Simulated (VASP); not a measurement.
# TiO (P1) in VASP: single point with r2SCAN

Aim: the single point of TiO with r2SCAN.

All numbers are computed with VASP 6.6.1; they aren't measurements. Logs are shortened: lines on timing, memory, paths and dates and some standing lists are left out, and cuts for length are marked.

## (1) The cell of the first run

The typed cell holds 2 atoms: a = 3.055 Å, b = 3.081 Å, c = 3.278 Å, α = 90.52°, β = 89.55°, γ = 121.61°.

## (2) Single point, r2SCAN (atoms moved at random and the cell strained at random)

POSCAR

```
TiO
1.0
    3.0543329017     -0.0506268666      0.0118645954
   -1.5710106034      2.6498467261     -0.0139353822
    0.0126737107     -0.0098713744      3.2778685779
Ti O
1 1
Direct
    0.6620042567      0.2992635663     -0.0324780062
   -0.0537248611     -0.0316539179      0.4519320131
```

INCAR.step1

```
SYSTEM = TiO
ALGO = Normal
EDIFF = 1E-4
ENCUT = 520
GGA = PE
ISMEAR = 0
LASPH = .TRUE.
LCHARG = .FALSE.
LREAL = .FALSE.
LWAVE = .TRUE.
NBANDS = 16
NELM = 80
PREC = Accurate
SIGMA = 0.01
```

INCAR.step2

```
SYSTEM = TiO
ALGO = Normal
EDIFF = 1E-7
ENCUT = 520
ISIF = 2
ISMEAR = 0
ISTART = 1
LASPH = .TRUE.
LCHARG = .FALSE.
LMIXTAU = .TRUE.
LREAL = .FALSE.
LWAVE = .FALSE.
METAGGA = R2SCAN
NBANDS = 16
NELM = 80
PREC = Accurate
SIGMA = 0.01
```

KPOINTS

```
k-points
0
G
  12 12 8
  0 0 0
```

Potentials or basis: VASP PAW PBE potentials, release 64 (Ti_sv, O).

Started as:

```
$ cat potpaw_PBE.64/Ti_sv/POTCAR potpaw_PBE.64/O/POTCAR > POTCAR
$ cp INCAR.step1 INCAR
$ mpirun -np 1 vasp_std > vasp.out
$ cp INCAR.step2 INCAR
$ mpirun -np 1 vasp_std > vasp.out
```

OUTCAR:

```text
SYSTEM = TiO
   EDIFF = 1E-7
   ENCUT = 520
   ISIF = 2
   ISMEAR = 0
   ISTART = 1
   LASPH = .TRUE.
   LREAL = .FALSE.
   METAGGA = R2SCAN
   NELM = 80
   PREC = Accurate

 ion  position               nearest neighbor table
   1  0.662  0.299  0.968-   2 2.30   2 2.35   2 2.37
   2  0.946  0.968  0.452-   1 2.30   1 2.35   1 2.37

  LATTYP: Found a triclinic cell.
 ALAT       =     3.0805772483
 B/A-ratio  =     0.9714705136
 C/A-ratio  =     1.0640564019
 COS(alpha) =     0.0013911083
 COS(beta)  =     0.0090857486
 COS(gamma) =     0.4943207438

  Lattice vectors:

 A1 = (  -1.5710106034,   2.6498467261,  -0.0139353822)
 A2 = (   1.4833222983,   2.5992198595,  -0.0020707868)
 A3 = (  -0.0126737107,   0.0098713744,  -3.2778685779)

Analysis of symmetry for initial positions (statically):
=====================================================================
 Subroutine PRICEL returns:
 Original cell was already a primitive cell.

 Routine SETGRP: Setting up the symmetry group for a
 triclinic supercell.

 Subroutine GETGRP returns: Found  1 space group operations
 (whereof  1 operations were pure point group operations)
 out of a pool of  2 trial point group operations.

The static configuration has the point symmetry C_1 .

Analysis of symmetry for dynamics (positions and initial velocities):
=====================================================================
 Subroutine PRICEL returns:
 Original cell was already a primitive cell.

 Routine SETGRP: Setting up the symmetry group for a
 triclinic supercell.

 Subroutine GETGRP returns: Found  1 space group operations
 (whereof  1 operations were pure point group operations)
 out of a pool of  2 trial point group operations.

The dynamic configuration has the point symmetry C_1 .

 Subroutine INISYM returns: Found  1 space group operations
 (whereof  1 operations are pure point group operations),
 and found     1 'primitive' translations

----------------------------------------------------------------------------------------

                                     Primitive cell

  volume of cell :      26.2681

  direct lattice vectors                    reciprocal lattice vectors
     3.054332902 -0.050626867  0.011864595     0.330655717  0.196031734 -0.000688109
    -1.571010603  2.649846726 -0.013935382     0.006313012  0.381129011  0.001123370
     0.012673711 -0.009871374  3.277868578    -0.001170005  0.000910757  0.305083561

  length of vectors
     3.054775495  3.080577248  3.277907943     0.384398384  0.381182947  0.305087164

  position of ions in fractional coordinates (direct lattice)
     0.662004257  0.299263566  0.967521994
     0.946275139  0.968346082  0.451932013

  ion indices of the primitive-cell ions
   primitive index   ion index
                 1           1
                 2           2

----------------------------------------------------------------------------------------

 KPOINTS: k-points

Automatic generation of k-mesh.
 Grid dimensions read from file:
 generate k-points for:   12   12    8

 Generating k-lattice:

  Cartesian coordinates                     Fractional coordinates (reciprocal lattice)
     0.027554643  0.016335978 -0.000057342     0.083333333 -0.000000000 -0.000000000
     0.000526084  0.031760751  0.000093614     0.000000000  0.083333333  0.000000000
    -0.000146251  0.000113845  0.038135445     0.000000000  0.000000000  0.125000000

  Length of vectors
     0.032033199  0.031765246  0.038135896

  Shift w.r.t. Gamma in fractional coordinates (k-lattice)
     0.000000000  0.000000000  0.000000000

 Subroutine IBZKPT returns following result:
 ===========================================

 Found    580 irreducible k-points:

 Following reciprocal coordinates:
            Coordinates               Weight
  0.000000  0.000000  0.000000      1.000000
  0.083333  0.000000 -0.000000      2.000000
  0.166667 -0.000000  0.000000      2.000000
  0.250000  0.000000 -0.000000      2.000000
  0.333333  0.000000 -0.000000      2.000000
  0.416667  0.000000 -0.000000      2.000000
[... 16 lines left out ...]
  0.250000  0.166667 -0.000000      2.000000
  0.333333  0.166667 -0.000000      2.000000
 [... further k-points ...]
   k-points           NKPTS =    580   k-points in BZ     NKDIM =    580   number of bands    NBANDS=     16
   number of dos      NEDOS =    301   number of ions     NIONS =      2
   total plane-waves  NPLWV =  13824
   dimension x,y,z NGX =    24 NGY =   24 NGZ =   24
   dimension x,y,z NGXF=    48 NGYF=   48 NGZF=   48
   ions per type =               1   1
   NGX,Y,Z   is equivalent  to a cutoff of  13.06, 12.95, 12.17 a.u.
   NGXF,Y,Z  is equivalent  to a cutoff of  26.12, 25.90, 24.34 a.u.
 SYSTEM =  TiO
   PREC   = accura    normal or accurate (medium, high low for compatibility)
   ISTART =      1    job   : 0-new  1-cont  2-samecut
   ICHARG =      0    charge: 1-file 2-atom 10-const
   ISPIN  =      1    spin polarized calculation?
   LNONCOLLINEAR =      F non collinear calculations
   LSORBIT =      F    spin-orbit coupling
   LASPH  =      T    aspherical Exc in radial PAW
   ENCUT  =  520.0 eV  38.22 Ry    6.18 a.u.   5.68  5.73  6.09*2*pi/ulx,y,z
   NELM   =     80;   NELMIN=  2; NELMDL=  0     # of ELM steps
   EDIFF  = 0.1E-06   stopping-criterion for ELM
   LREAL  =      F    real-space projection
   EDIFFG = 0.1E-05   stopping-criterion for IOM
   NSW    =      0    number of steps for IOM
   IBRION =     -1    ionic relax: 0-MD 1-quasi-New 2-CG
   NFREE  =      0    steps in history (QN), initial steepest desc. (CG)
   ISIF   =      2    stress and relaxation
   ISYM   =      2    0-nonsym 1-usesym 2-fastsym
   POTIM  = 0.5000    time-step for ionic-motion
   TEBEG  =    0.0;   TEEND  =   0.0 temperature during run
   PSTRESS=    0.0 pullay stress
   NELECT =      18.0000    total number of electrons
   NUPDOWN=      -1.0000    fix difference up-down
   EMIN   =  10.00;   EMAX   =-10.00  energy-range for DOS
   EFERMI =   0.00;   METHOD = LEGACY
   ISMEAR =     0;   SIGMA  =   0.01  broadening in eV -4-tet -1-fermi 0-gaus
   EFERMI_NEDOS =   21; number of points for ismear=-14 and -15
   IALGO  =     38    algorithm
   IMIX   =      4    mixing-type and parameters
     AMIX     =   0.40;   BMIX     =  1.00
     AMIX_MAG =   1.60;   BMIX_MAG =  1.00
  volume/ion in A,a.u.               =      13.13        88.63
  Fermi-wavevector in a.u.,A,eV,Ry     =   1.443298  2.727437 28.342402  2.083108
  Thomas-Fermi vector in A             =   2.561721
   LORBIT       =      0    0 simple, 1 ext, 2 COOP (PROOUT), +10 PAW based schemes
   METAGGA = R2SCAN    functional components
   LHFCALC =     F    Hartree Fock is set to
   AEXX    =    0.0000 exact exchange contribution
   IVDW    =     0    specifies the selected vdW correction
   LEPSILON=     F    determine dielectric tensor
   LRPA    =     F    only Hartree local field effects (RPA)
 non-spin polarized calculation
 Gauss-broadening in eV      SIGMA  =   0.01
  energy-cutoff  :      520.00
  volume of cell :       26.27
 maximum number of plane-waves:       720
   NGX = 11   NGY = 11   NGZ = 13

 number of electron      17.9999996 magnetization

 Free energy of the ion-electron system (eV)
  ---------------------------------------------------
  ext. energy  EPLUGINS =         0.00000000
  ---------------------------------------------------
  free energy    TOTEN  =       -23.09738913 eV

  energy without entropy =      -23.09738913  energy(sigma->0) =      -23.09738913

 E-fermi :   7.3628     XC(G=0): -11.8669

 val. band max:        7.2208083461   @ k =   0.3333   0.3333  -0.0000
 cond. band min:       7.4258194776   @ k =   0.0000   0.0000   0.3750
 fundamental gap:      0.2050111316
 Fermi energy:         7.3628439000

 k-point     1 :       0.0000    0.0000    0.0000
  band No.  band energies     occupation
      1     -53.1297      2.00000
      2     -28.3576      2.00000
      3     -28.1021      2.00000
      4     -28.0454      2.00000
      5     -13.3629      2.00000
      6       2.6760      2.00000
[... 8 lines left out ...]
     15      20.2570      0.00000
     16      22.1343      0.00000

 k-point     2 :       0.0833    0.0000   -0.0000
  band No.  band energies     occupation
      1     -53.1263      2.00000
      2     -28.3544      2.00000
      3     -28.1110      2.00000
      4     -28.0673      2.00000
      5     -13.3178      2.00000
      6       2.6504      2.00000
[... 8 lines left out ...]
     15      20.2915      0.00000
     16      22.0701      0.00000

 k-point     3 :       0.1667   -0.0000    0.0000
  band No.  band energies     occupation
      1     -53.1169      2.00000
      2     -28.3456      2.00000
      3     -28.1533      2.00000
      4     -28.1084      2.00000
      5     -13.1933      2.00000
      6       2.4732      2.00000
[... 8 lines left out ...]
     15      20.2865      0.00000
     16      21.7490      0.00000

 k-point     4 :       0.2500    0.0000   -0.0000
  band No.  band energies     occupation
      1     -53.1040      2.00000
      2     -28.3337      2.00000
      3     -28.2385      2.00000
      4     -28.1359      2.00000
      5     -13.0203      2.00000
      6       1.7726      2.00000
[... 8 lines left out ...]
     15      19.6356      0.00000
     16      21.1336      0.00000
[... 324 lines left out ...]
 k-point    22 :       0.1667    0.1667   -0.0000
  band No.  band energies     occupation
      1     -53.0973      2.00000
      2     -28.3274      2.00000
      3     -28.2729      2.00000
      4     -28.1598      2.00000
      5     -12.9266      2.00000
      6       1.5268      2.00000
[... 8 lines left out ...]
     15      19.2460      0.00000
     16      20.7931      0.00000

 k-point    23 :       0.2500    0.1667   -0.0000
  band No.  band energies     occupation
      1     -53.0863      2.00000
      2     -28.3345      2.00000
      3     -28.3170      2.00000
      4     -28.1935      2.00000
      5     -12.7730      2.00000
      6       1.1594      2.00000
[... 8 lines left out ...]
     15      18.2557      0.00000
     16      20.1936      0.00000

 k-point    24 :       0.3333    0.1667   -0.0000
  band No.  band energies     occupation
      1     -53.0787      2.00000
      2     -28.3745      2.00000
      3     -28.3098      2.00000
      4     -28.2201      2.00000
      5     -12.6607      2.00000
      6       0.9456      2.00000
[... 8 lines left out ...]
     15      17.1636      0.00000
     16      19.5803      0.00000

 [... further k-points ...]
[... 5 lines left out ...]
  --------------------------------------------------------------------------------------
  -------------------------------------------------------------------------------------
  Total       -5.2909376     -5.0840271     -8.8817911      1.2044023      0.0136685      0.0614421
  in kB     -322.7110570   -310.0909316   -541.7285972     73.4603119      0.8336857      3.7475507
  external PRESSURE =    -391.5101952 kB  Pullay stress =       0.0000000 kB

 VOLUME and BASIS-vectors are now :
 -----------------------------------------------------------------------------
  energy-cutoff  :      520.00
  volume of cell :       26.27
      direct lattice vectors                 reciprocal lattice vectors
     3.054332902 -0.050626867  0.011864595     0.330655717  0.196031734 -0.000688109
    -1.571010603  2.649846726 -0.013935382     0.006313012  0.381129011  0.001123370
     0.012673711 -0.009871374  3.277868578    -0.001170005  0.000910757  0.305083561

 POSITION                                       TOTAL-FORCE (eV/Angst)
 -----------------------------------------------------------------------------------
      1.56410      0.74994      3.17509        -0.375898     -0.016162      0.039424
      1.37468      2.51360      1.47911         0.375898      0.016162     -0.039424
 -----------------------------------------------------------------------------------
    total drift:                                0.000382     -0.000183      0.002220

  FREE ENERGIE OF THE ION-ELECTRON SYSTEM (eV)
  ---------------------------------------------------
  free  energy   TOTEN  =       -23.0973891277 eV

  energy  without entropy=      -23.0973891277  energy(sigma->0) =      -23.09738913
```

It took 8 min on 1 thread of AMD EPYC 9R45 (Zen 5), shared host; peak memory 0.31 GiB.

What came out:

| Property | Result |
| --- | --- |
| Free energy | -23.0974 eV |
| Pressure | -39.2 GPa |
| Largest force | 0.378 eV/Å |
| Band gap on the k mesh | 0.20 eV, indirect (least direct gap 0.52 eV) |

Forces in eV/Å, atoms in the order of the input:
```
Ti  -0.376 -0.016  0.039
O    0.376  0.016 -0.039
```

Caveat: the cell differs from its parent crystal (atoms moved at random and the cell strained at random); the PAW data sets were made with another functional, which shifts forces and pressure a little.
